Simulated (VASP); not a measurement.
# Mg (P6/mmm) in VASP: a series of runs, part 2 of 2

VASP 6.6.1. The steps go on from the part before.

### Step 4. Single point, PBE (atoms taken out)

INCAR

```
ALGO = Normal
EDIFF = 1E-6
ENCUT = 600
GGA = PE
GGA_COMPAT = F
ISIF = 2
ISMEAR = 0
LASPH = T
LCHARG = T
LELF = T
LREAL = F
LVHAR = T
LWAVE = F
NBANDS = 7
NELM = 120
PREC = Accurate
SIGMA = 0.1
```

KPOINTS

```
k-points
0
Gamma
  6 6 4
```

POSCAR

```
Mg
1.0
    5.2990472204      0.0000000000      0.0000000000
   -2.6495236102      4.5891095087      0.0000000000
    0.0000000000      0.0000000000      4.9966375793
Mg
1
Direct
    0.0000000000      0.0000000000      0.5000000000
```

Potentials or basis: VASP PAW PBE potentials, release 64 (Mg).

Command:

```sh
$ cat potpaw_PBE.64/Mg/POTCAR > POTCAR
$ mpirun -np 1 vasp_std > vasp.out
```

OUTCAR:

```text
EDIFF = 1E-6
   ENCUT = 600
   GGA = PE
   ISIF = 2
   ISMEAR = 0
   LASPH = T
   LREAL = F
   NELM = 120
   PREC = Accurate

 ion  position               nearest neighbor table
   1  0.000  0.000  0.500-

  LATTYP: Found a hexagonal cell.
 ALAT       =     5.2990472204
 C/A-ratio  =     0.9429313179

  Lattice vectors:

 A1 = (   5.2990472204,   0.0000000000,   0.0000000000)
 A2 = (  -2.6495236102,   4.5891095087,   0.0000000000)
 A3 = (   0.0000000000,   0.0000000000,   4.9966375793)

Analysis of symmetry for initial positions (statically):
=====================================================================
 Subroutine PRICEL returns:
 Original cell was already a primitive cell.

 Routine SETGRP: Setting up the symmetry group for a
 hexagonal supercell.

 Subroutine GETGRP returns: Found 24 space group operations
 (whereof 24 operations were pure point group operations)
 out of a pool of 24 trial point group operations.

The static configuration has the point symmetry D_6h.

Analysis of symmetry for dynamics (positions and initial velocities):
=====================================================================
 Subroutine PRICEL returns:
 Original cell was already a primitive cell.

 Routine SETGRP: Setting up the symmetry group for a
 hexagonal supercell.

 Subroutine GETGRP returns: Found 24 space group operations
 (whereof 24 operations were pure point group operations)
 out of a pool of 24 trial point group operations.

The dynamic configuration has the point symmetry D_6h.

 Subroutine INISYM returns: Found 24 space group operations
 (whereof 24 operations are pure point group operations),
 and found     1 'primitive' translations

----------------------------------------------------------------------------------------

[... 102 lines left out ...]
   EFERMI_NEDOS =   21; number of points for ismear=-14 and -15
   IALGO  =     38    algorithm
   IMIX   =      4    mixing-type and parameters
     AMIX     =   0.40;   BMIX     =  1.00
     AMIX_MAG =   1.60;   BMIX_MAG =  1.00
  volume/ion in A,a.u.               =     121.51       819.97
  Fermi-wavevector in a.u.,A,eV,Ry     =   0.416438  0.786953  2.359528  0.173420
  Thomas-Fermi vector in A             =   1.376033
   LORBIT       =      0    0 simple, 1 ext, 2 COOP (PROOUT), +10 PAW based schemes
   GGA     = PE    functional components
   LHFCALC =     F    Hartree Fock is set to
   AEXX    =    0.0000 exact exchange contribution
   IVDW    =     0    specifies the selected vdW correction
   LEPSILON=     F    determine dielectric tensor
   LRPA    =     F    only Hartree local field effects (RPA)
 non-spin polarized calculation
 Gauss-broadening in eV      SIGMA  =   0.10
  energy-cutoff  :      600.00
  volume of cell :      121.51
 maximum number of plane-waves:      4076
   NGX = 21   NGY = 21   NGZ = 19

 number of electron       2.0000000 magnetization

 Free energy of the ion-electron system (eV)
  ---------------------------------------------------
  ext. energy  EPLUGINS =         0.00000000
  ---------------------------------------------------
  free energy    TOTEN  =        -0.09299242 eV

  energy without entropy =       -0.09299242  energy(sigma->0) =       -0.09299242

 E-fermi :  -2.2583     XC(G=0):  -3.9707

 val. band max:       -2.6741910460   @ k =   0.3333   0.3333   0.5000
 cond. band min:      -1.3807965470   @ k =   0.0000   0.0000   0.5000
 fundamental gap:      1.2933944989
 Fermi energy:        -2.2582761418

 k-point     1 :       0.0000    0.0000    0.0000
  band No.  band energies     occupation
      1      -4.2855      2.00000
      2       1.4466      0.00000
      3       1.6984      0.00000
      4       1.6984      0.00000
      5       2.8724      0.00000
      6       3.1140      0.00000
      7       4.1872      0.00000
[... 191 lines left out ...]
 k-point    21 :       0.3333    0.3333    0.5000
  band No.  band energies     occupation
      1      -2.6742      2.00000
      2      -0.3391      0.00000
      3      -0.1029      0.00000
      4      -0.1029      0.00000
      5       2.0888      0.00000
      6       2.0888      0.00000
      7       5.8233      0.00000

------------------------ aborting loop because EDIFF is reached ----------------------------------------

  FORCE on cell =-STRESS in cart. coord.  units (eV):
  Direction    XX          YY          ZZ          XY          YZ          ZX
  --------------------------------------------------------------------------------------
  -------------------------------------------------------------------------------------
  Total       -0.2316742     -0.2316742     -0.1880976      0.0000000      0.0000000     -0.0000000
  in kB       -3.0548100     -3.0548100     -2.4802176      0.0000000      0.0000000     -0.0000000
  external PRESSURE =      -2.8632792 kB  Pullay stress =       0.0000000 kB

 VOLUME and BASIS-vectors are now :
 -----------------------------------------------------------------------------
  energy-cutoff  :      600.00
  volume of cell :      121.51
      direct lattice vectors                 reciprocal lattice vectors
     5.299047220  0.000000000  0.000000000     0.188713170  0.108953600  0.000000000
    -2.649523610  4.589109509  0.000000000     0.000000000  0.217907199  0.000000000
     0.000000000  0.000000000  4.996637579     0.000000000  0.000000000  0.200134587

 POSITION                                       TOTAL-FORCE (eV/Angst)
 -----------------------------------------------------------------------------------
      0.00000      0.00000      2.49832         0.000000      0.000000      0.000000
 -----------------------------------------------------------------------------------
    total drift:                                0.000000     -0.000000     -0.000000

  FREE ENERGIE OF THE ION-ELECTRON SYSTEM (eV)
  ---------------------------------------------------
  free  energy   TOTEN  =        -0.0929924154 eV

  energy  without entropy=       -0.0929924154  energy(sigma->0) =       -0.09299242
```

OSZICAR:

```text
N       E                     dE             d eps       ncg     rms          rms(c)
DAV:   1     0.103483523733E+01    0.10348E+01   -0.34331E+02   294   0.155E+02
DAV:   2    -0.683637825777E-01   -0.11032E+01   -0.94523E+00   413   0.897E+00
DAV:   3    -0.923731925645E-01   -0.24009E-01   -0.24009E-01   427   0.186E+00
DAV:   4    -0.924644649702E-01   -0.91272E-04   -0.91272E-04   441   0.115E-01
DAV:   5    -0.924647197122E-01   -0.25474E-06   -0.25474E-06   427   0.536E-03    0.881E-02
DAV:   6    -0.926813077692E-01   -0.21659E-03   -0.23236E-04   371   0.528E-02    0.602E-02
DAV:   7    -0.929439540027E-01   -0.26265E-03   -0.11760E-03   329   0.120E-01    0.900E-03
DAV:   8    -0.929904354597E-01   -0.46481E-04   -0.72454E-05   329   0.298E-02    0.129E-03
DAV:   9    -0.929922392405E-01   -0.18038E-05   -0.23909E-06   399   0.646E-03    0.914E-04
DAV:  10    -0.929924154030E-01   -0.17616E-06   -0.17457E-06   329   0.532E-03
   1 F= -.92992415E-01 E0= -.92992415E-01  d E =-.240681E-10
```

stdout:

```text
POSCAR found type information on POSCAR Mg
 POSCAR found :  1 types and       1 ions
 scaLAPACK will be used
 LDA part: xc-table for (Slater+PW92), standard interpolation
 POSCAR, INCAR and KPOINTS ok, starting setup
 FFT: planning ... GRIDC
 FFT: planning ... GRID_SOFT
 FFT: planning ... GRID
 WAVECAR not read
 entering main loop
```

It took 21 s on 1 thread of Intel Xeon 8259CL, shared host; peak memory 0.24 GiB.

The run converged, but its numbers aren't listed here, since they failed a check.

Caveat: the cell differs from its parent crystal (atoms taken out); the mesh shows a gap though the element is a metal.
